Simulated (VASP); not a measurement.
# InGa3P4 (I4/mmm) in VASP: further runs

Runs on InGa3P4. Level: PBE. Tasks: single point.

Everything below comes from runs of VASP 6.6.1. Logs are shortened: lines on timing, memory, paths and dates and some standing lists are left out, and cuts for length are marked.

### 1 The cell of the first run

It takes space group I4/mmm (No. 139, tetragonal). The conventional cell has a = 5.243 Å, b = 5.243 Å, c = 10.661 Å, α = 90.00°, β = 90.00°, γ = 90.00°. Within 3.5 Å of In (site symmetry 4/mmm) lie 6 P at 2.62 to 2.86 Å. Within 3.5 Å of Ga (site symmetry -4m2) lie 6 P at 2.63 to 2.67 Å. Ga (site symmetry 4/mmm) has 6 P at 2.47 to 2.62 Å within 3.3 Å. P (site symmetry mmm) has 2 In at 2.62 Å and 4 Ga at 2.62 to 2.67 Å and 12 P at 3.60 to 3.88 Å within 3.9 Å. Within 3.3 Å of P (site symmetry 4mm) lie 5 Ga at 2.47 to 2.63 Å and 1 In at 2.86 Å.

### 2 Single point, PBE

The input, INCAR:

```
PREC     = Accurate       # precision mode
ENCUT    = 520            # plane-wave cutoff, eV
EDIFF    = 1E-6           # SCF threshold, eV
ISMEAR   = 0              # smearing method
SIGMA    = 0.1            # smearing width, eV
LREAL    = False          # projectors in reciprocal space
LASPH    = True           # aspherical terms in the spheres
NELM     = 60             # most SCF steps
ALGO     = Normal         # electronic algorithm
ISIF     = 2              # what is computed and relaxed
LWAVE    = False          # write WAVECAR
LCHARG   = True           # write CHGCAR
GGA      = PE             # functional
LELF     = True           # ELF
LVHAR    = True         
NBANDS   = 46             # bands
```

The input, KPOINTS:

```
regular mesh
0
Gamma
  4 4 4
```

The input, POSCAR:

```
InGa3P4
1.0
   -2.6215807217      2.6215807217      5.3302977023
    2.6215807217     -2.6215807217      5.3302977023
    2.6215807217      2.6215807217     -5.3302977023
In Ga P
1 3 4
Direct
    0.0000000000      0.0000000000      0.0000000000
    0.7500000000      0.2500000000      0.5000000000
    0.2500000000      0.7500000000      0.5000000000
    0.5000000000      0.5000000000      0.0000000000
    0.5000000000      0.0000000000      0.5000000000
    0.0000000000      0.5000000000      0.5000000000
    0.2679101671      0.2679101671      0.0000000000
    0.7320898329      0.7320898329      0.0000000000
```

Potentials or basis: VASP PAW PBE potentials, release 64 (In_d, Ga_d, P).

Run with:

```console
cat potpaw_PBE.64/In_d/POTCAR potpaw_PBE.64/Ga_d/POTCAR potpaw_PBE.64/P/POTCAR > POTCAR
mpirun -np 1 vasp_std > vasp.out
```

OUTCAR:

```text
PREC = Accurate
   ENCUT = 520
   EDIFF = 1E-6
   ISMEAR = 0
   LREAL = False
   LASPH = True
   NELM = 60
   ISIF = 2
   GGA = PE

 ion  position               nearest neighbor table
   1  0.000  0.000  0.000-   5 2.62   6 2.62   6 2.62   5 2.62   7 2.86   8 2.86
   2  0.750  0.250  0.500-   7 2.63   8 2.63   7 2.63   8 2.63   6 2.67   5 2.67
   3  0.250  0.750  0.500-   7 2.63   8 2.63   7 2.63   8 2.63   6 2.67   5 2.67
   4  0.500  0.500  0.000-   7 2.47   8 2.47   5 2.62   6 2.62   5 2.62   6 2.62
   5  0.500  0.000  0.500-   1 2.62   4 2.62   4 2.62   1 2.62   3 2.67   2 2.67
   6  0.000  0.500  0.500-   1 2.62   4 2.62   1 2.62   4 2.62   3 2.67   2 2.67
   7  0.268  0.268  0.000-   4 2.47   3 2.63   2 2.63   3 2.63   2 2.63   1 2.86
   8  0.732  0.732  0.000-   4 2.47   2 2.63   3 2.63   2 2.63   3 2.63   1 2.86

  LATTYP: Found a body centered tetragonal cell.
 ALAT       =     5.2431614434
 C/A-ratio  =     2.0332380606

  Lattice vectors:

 A1 = (  -2.6215807217,   2.6215807217,   5.3302977023)
 A2 = (   2.6215807217,  -2.6215807217,   5.3302977023)
 A3 = (   2.6215807217,   2.6215807217,  -5.3302977023)

Analysis of symmetry for initial positions (statically):
=====================================================================
 Subroutine PRICEL returns:
 Original cell was already a primitive cell.

 Routine SETGRP: Setting up the symmetry group for a
 body centered tetragonal supercell.

 Subroutine GETGRP returns: Found 16 space group operations
 (whereof 16 operations were pure point group operations)
 out of a pool of 16 trial point group operations.

The static configuration has the point symmetry D_4h.

Analysis of symmetry for dynamics (positions and initial velocities):
=====================================================================
 Subroutine PRICEL returns:
 Original cell was already a primitive cell.

 Routine SETGRP: Setting up the symmetry group for a
 body centered tetragonal supercell.

 Subroutine GETGRP returns: Found 16 space group operations
 (whereof 16 operations were pure point group operations)
 out of a pool of 16 trial point group operations.

The dynamic configuration has the point symmetry D_4h.

 Subroutine INISYM returns: Found 16 space group operations
 (whereof 16 operations are pure point group operations),
 and found     1 'primitive' translations

----------------------------------------------------------------------------------------

                                     Primitive cell

  volume of cell :     146.5338

  direct lattice vectors                    reciprocal lattice vectors
    -2.621580722  2.621580722  5.330297702     0.000000000  0.190724625  0.093803391
     2.621580722 -2.621580722  5.330297702     0.190724625  0.000000000  0.093803391
     2.621580722  2.621580722 -5.330297702     0.190724625  0.190724625  0.000000000

  length of vectors
     6.492876447  6.492876447  6.492876447     0.212544016  0.212544016  0.269725351

  position of ions in fractional coordinates (direct lattice)
     0.000000000  0.000000000  0.000000000
     0.750000000  0.250000000  0.500000000
     0.250000000  0.750000000  0.500000000
     0.500000000  0.500000000  0.000000000
     0.500000000  0.000000000  0.500000000
     0.000000000  0.500000000  0.500000000
     0.267910167  0.267910167  0.000000000
     0.732089833  0.732089833  0.000000000

  ion indices of the primitive-cell ions
   primitive index   ion index
                 1           1
                 2           2
                 3           3
                 4           4
                 5           5
                 6           6
                 7           7
                 8           8

----------------------------------------------------------------------------------------

 KPOINTS: regular mesh

Automatic generation of k-mesh.
 Grid dimensions read from file:
 generate k-points for:    4    4    4

 Generating k-lattice:

  Cartesian coordinates                     Fractional coordinates (reciprocal lattice)
     0.000000000  0.047681156  0.023450848     0.250000000  0.000000000  0.000000000
     0.047681156  0.000000000  0.023450848     0.000000000  0.250000000  0.000000000
     0.047681156  0.047681156  0.000000000     0.000000000  0.000000000  0.250000000

  Length of vectors
     0.053136004  0.053136004  0.067431338

  Shift w.r.t. Gamma in fractional coordinates (k-lattice)
     0.000000000  0.000000000  0.000000000

 Subroutine IBZKPT returns following result:
 ===========================================

 Found     13 irreducible k-points:

 Following reciprocal coordinates:
            Coordinates               Weight
  0.000000  0.000000  0.000000      1.000000
  0.250000 -0.000000  0.000000      8.000000
  0.500000 -0.000000  0.000000      4.000000
  0.250000  0.250000  0.000000      8.000000
  0.500000  0.250000  0.000000     16.000000
 -0.250000  0.250000  0.000000      4.000000
  0.500000  0.500000  0.000000      2.000000
  0.250000  0.250000  0.250000      2.000000
 -0.250000  0.250000  0.250000      4.000000
  0.500000  0.500000  0.250000      4.000000
 -0.250000  0.500000  0.250000      8.000000
 -0.250000 -0.250000  0.250000      2.000000
  0.500000  0.500000  0.500000      1.000000
   k-points           NKPTS =     13   k-points in BZ     NKDIM =     13   number of bands    NBANDS=     46
   number of dos      NEDOS =    301   number of ions     NIONS =      8
   total plane-waves  NPLWV = 110592
   dimension x,y,z NGX =    48 NGY =   48 NGZ =   48
   dimension x,y,z NGXF=    96 NGYF=   96 NGZF=   96
   ions per type =               1   3   4
   NGX,Y,Z   is equivalent  to a cutoff of  12.29, 12.29, 12.29 a.u.
   NGXF,Y,Z  is equivalent  to a cutoff of  24.58, 24.58, 24.58 a.u.
 SYSTEM =  unknown system
   PREC   = accura    normal or accurate (medium, high low for compatibility)
   ISTART =      0    job   : 0-new  1-cont  2-samecut
   ICHARG =      2    charge: 1-file 2-atom 10-const
   ISPIN  =      1    spin polarized calculation?
   LNONCOLLINEAR =      F non collinear calculations
   LSORBIT =      F    spin-orbit coupling
   LASPH  =      T    aspherical Exc in radial PAW
   ENCUT  =  520.0 eV  38.22 Ry    6.18 a.u.  12.07 12.07 12.07*2*pi/ulx,y,z
   NELM   =     60;   NELMIN=  2; NELMDL= -5     # of ELM steps
   EDIFF  = 0.1E-05   stopping-criterion for ELM
   LREAL  =      F    real-space projection
   EDIFFG = 0.1E-04   stopping-criterion for IOM
   NSW    =      0    number of steps for IOM
   IBRION =     -1    ionic relax: 0-MD 1-quasi-New 2-CG
   NFREE  =      0    steps in history (QN), initial steepest desc. (CG)
   ISIF   =      2    stress and relaxation
   ISYM   =      2    0-nonsym 1-usesym 2-fastsym
   POTIM  = 0.5000    time-step for ionic-motion
   TEBEG  =    0.0;   TEEND  =   0.0 temperature during run
   PSTRESS=    0.0 pullay stress
   NELECT =      72.0000    total number of electrons
   NUPDOWN=      -1.0000    fix difference up-down
   EMIN   =  10.00;   EMAX   =-10.00  energy-range for DOS
   EFERMI =   0.00;   METHOD = LEGACY
   ISMEAR =     0;   SIGMA  =   0.10  broadening in eV -4-tet -1-fermi 0-gaus
   EFERMI_NEDOS =   21; number of points for ismear=-14 and -15
   IALGO  =     38    algorithm
   IMIX   =      4    mixing-type and parameters
     AMIX     =   0.40;   BMIX     =  1.00
     AMIX_MAG =   1.60;   BMIX_MAG =  1.00
  volume/ion in A,a.u.               =      18.32       123.61
  Fermi-wavevector in a.u.,A,eV,Ry     =   1.291833  2.441210 22.705843  1.668832
  Thomas-Fermi vector in A             =   2.423578
   LORBIT       =      0    0 simple, 1 ext, 2 COOP (PROOUT), +10 PAW based schemes
   GGA     = PE    functional components
   LHFCALC =     F    Hartree Fock is set to
   AEXX    =    0.0000 exact exchange contribution
   IVDW    =     0    specifies the selected vdW correction
   LEPSILON=     F    determine dielectric tensor
   LRPA    =     F    only Hartree local field effects (RPA)
 non-spin polarized calculation
 Gauss-broadening in eV      SIGMA  =   0.10
  energy-cutoff  :      520.00
  volume of cell :      146.53
 maximum number of plane-waves:      3960
   NGX = 25   NGY = 25   NGZ = 25

 number of electron      71.9999999 magnetization

 Free energy of the ion-electron system (eV)
  ---------------------------------------------------
  ext. energy  EPLUGINS =         0.00000000
  ---------------------------------------------------
  free energy    TOTEN  =       -32.44141499 eV

  energy without entropy =      -32.42480045  energy(sigma->0) =      -32.43310772

 E-fermi :   6.5757     XC(G=0): -10.7674

 val. band max:        6.5677913718   @ k =   0.2500   0.2500   0.2500
 cond. band min:       6.6411548903   @ k =   0.5000   0.5000   0.0000
 fundamental gap:      0.0733635185
 Fermi energy:         6.5757468174

 k-point     1 :       0.0000    0.0000    0.0000
  band No.  band energies     occupation
      1      -8.3006      2.00000
      2      -8.2656      2.00000
      3      -8.2563      2.00000
      4      -8.1449      2.00000
      5      -8.1448      2.00000
      6      -8.1364      2.00000
[... 38 lines left out ...]
     45      13.4868      0.00000
     46      13.5202      0.00000

 k-point     2 :       0.2500   -0.0000    0.0000
  band No.  band energies     occupation
      1      -8.2667      2.00000
      2      -8.2464      2.00000
      3      -8.2257      2.00000
      4      -8.1481      2.00000
      5      -8.1369      2.00000
      6      -8.1346      2.00000
[... 38 lines left out ...]
     45      12.4341      0.00000
     46      12.6715      0.00000

 k-point     3 :       0.5000   -0.0000    0.0000
  band No.  band energies     occupation
      1      -8.2328      2.00000
      2      -8.2152      2.00000
      3      -8.1889      2.00000
      4      -8.1791      2.00000
      5      -8.1234      2.00000
      6      -8.1187      2.00000
[... 479 lines left out ...]
     45      12.5788      0.00000
     46      13.5659      0.00000

 k-point    13 :       0.5000    0.5000    0.5000
  band No.  band energies     occupation
      1      -8.3281      2.00000
      2      -8.3082      2.00000
      3      -8.2095      2.00000
      4      -8.1423      2.00000
      5      -8.1351      2.00000
      6      -8.1336      2.00000
[... 38 lines left out ...]
     45      13.1259      0.00000
     46      13.1895      0.00000

------------------------ aborting loop because EDIFF is reached ----------------------------------------

  FORCE on cell =-STRESS in cart. coord.  units (eV):
  Direction    XX          YY          ZZ          XY          YZ          ZX
  --------------------------------------------------------------------------------------
  -------------------------------------------------------------------------------------
  Total       -0.0652244     -0.0652244      0.0596050      0.0000000      0.0000000      0.0000000
  in kB       -0.7131531     -0.7131531      0.6517109      0.0000000      0.0000000      0.0000000
  external PRESSURE =      -0.2581984 kB  Pullay stress =       0.0000000 kB

 VOLUME and BASIS-vectors are now :
 -----------------------------------------------------------------------------
  energy-cutoff  :      520.00
  volume of cell :      146.53
      direct lattice vectors                 reciprocal lattice vectors
    -2.621580722  2.621580722  5.330297702     0.000000000  0.190724625  0.093803391
     2.621580722 -2.621580722  5.330297702     0.190724625  0.000000000  0.093803391
     2.621580722  2.621580722 -5.330297702     0.190724625  0.190724625  0.000000000

 POSITION                                       TOTAL-FORCE (eV/Angst)
 -----------------------------------------------------------------------------------
      0.00000      0.00000      0.00000         0.000000      0.000000      0.000000
      0.00000      2.62158      2.66515         0.000000      0.000000      0.000000
      2.62158      0.00000      2.66515         0.000000      0.000000      0.000000
      0.00000      0.00000      5.33030         0.000000      0.000000      0.000000
      0.00000      2.62158      0.00000         0.000000      0.000000      0.000000
      2.62158      0.00000      0.00000         0.000000      0.000000      0.000000
      0.00000      0.00000      2.85608        -0.000000     -0.000000     -0.005979
      0.00000      0.00000      7.80451        -0.000000     -0.000000      0.005979
 -----------------------------------------------------------------------------------
    total drift:                                0.000000     -0.000000      0.000000

  FREE ENERGIE OF THE ION-ELECTRON SYSTEM (eV)
  ---------------------------------------------------
  free  energy   TOTEN  =       -32.4414149911 eV

  energy  without entropy=      -32.4248004500  energy(sigma->0) =      -32.43310772
```

Wall time 66 s (1 thread of AMD EPYC 9R45 (Zen 5), shared host); peak memory 0.32 GiB.

Results:

```yaml
Free_energy: -32.4414 eV
Pressure: 0.0 GPa
Largest_force: 0.006 eV/Å
Band_gap_on_the_k_mesh: zero (bands 36 and 37 overlap by 1.82 eV)
```

Forces in eV/Å, atoms in the order of the input:
```
In   0.000  0.000  0.000
Ga   0.000  0.000  0.000
Ga   0.000  0.000  0.000
Ga   0.000  0.000  0.000
P    0.000  0.000  0.000
P    0.000  0.000  0.000
P    0.000  0.000 -0.006
P    0.000  0.000  0.006
```

Caveat: spin-orbit coupling is left out, which moves the levels of the heavy elements.

### 3 Single point, PBE

This run uses another cell than the first one, of 20.16 Å³/atom.

The input, INCAR:

```
SYSTEM = InGa3P4
PREC = Accurate ; ENCUT = 520
EDIFF = 1E-7 ; ISMEAR = 0
SIGMA = 0.1 ; LREAL = .FALSE.
LASPH = .TRUE. ; NELM = 60
ALGO = Normal ; ISIF = 2
LWAVE = .FALSE. ; LCHARG = .FALSE.
GGA = PE ; NBANDS = 46
```

The input, KPOINTS:

```
Automatic mesh
0
G
  4 4 4
  0 0 0
```

The input, POSCAR:

```
InGa3P4
1.0
   -2.7216852300      2.7216852300      5.4433704600
    2.7216852300     -2.7216852300      5.4433704600
    2.7216852300      2.7216852300     -5.4433704600
In Ga P
1 3 4
Direct
    0.0000000000      0.0000000000      0.0000000000
    0.7500000000      0.2500000000      0.5000000000
    0.2500000000      0.7500000000      0.5000000000
    0.5000000000      0.5000000000      0.0000000000
    0.5000000000      0.0000000000      0.5000000000
    0.0000000000      0.5000000000      0.5000000000
    0.2500000000      0.2500000000      0.0000000000
    0.7500000000      0.7500000000      0.0000000000
```

Potentials or basis: VASP PAW PBE potentials, release 64 (In_d, Ga_d, P).

Run with:

```console
cat potpaw_PBE.64/In_d/POTCAR potpaw_PBE.64/Ga_d/POTCAR potpaw_PBE.64/P/POTCAR > POTCAR
mpirun -np 1 vasp_std > vasp.out
```

Run time: 83 s. Hardware: 1 thread of AMD EPYC 9R45 (Zen 5), shared host; peak memory 0.36 GiB.

The run converged. Its results:

* Free energy: -32.0193 eV
* Pressure: -6.0 GPa
* Largest force: 0.432 eV/Å
* Band gap on the k mesh: zero (bands 36 and 37 overlap by 1.48 eV)

Forces in eV/Å, atoms in the order of the input:
```
In   0.000  0.000  0.000
Ga   0.000  0.000  0.000
Ga   0.000  0.000  0.000
Ga   0.000  0.000  0.000
P    0.000  0.000  0.000
P    0.000  0.000  0.000
P    0.000  0.000  0.432
P    0.000  0.000 -0.432
```

Stress tensor (GPa, compression positive):
```
-5.70  0.00  0.00
 0.00 -5.70  0.00
 0.00  0.00 -6.54
```

Levels at points of the mesh, in eV from the Fermi level:
```csv
k point,band 33,band 34,band 35,band 36,band 37,band 38,band 39,band 40
"(0.00, 0.00, 0.00)",-2.23,-2.23,-0.07,-0.07,-0.06,0.21,1.95,2.40
"(0.50, 0.00, 0.00)",-1.89,-1.82,-0.49,-0.40,1.38,1.51,1.79,2.26
"(0.50, 0.50, 0.00)",0.12,0.14,0.20,0.21,1.86,2.08,2.75,2.77
"(0.50, 0.50, 0.50)",-2.23,-2.22,-1.36,-1.36,-1.27,-1.27,0.46,0.81
```

Caveat: the cell stands under tension; spin-orbit coupling is left out, which moves the levels of the heavy elements.

(Continued in part 2 of 2.)

The gap in the log of VASP goes by the Fermi energy; the results here count the filled bands.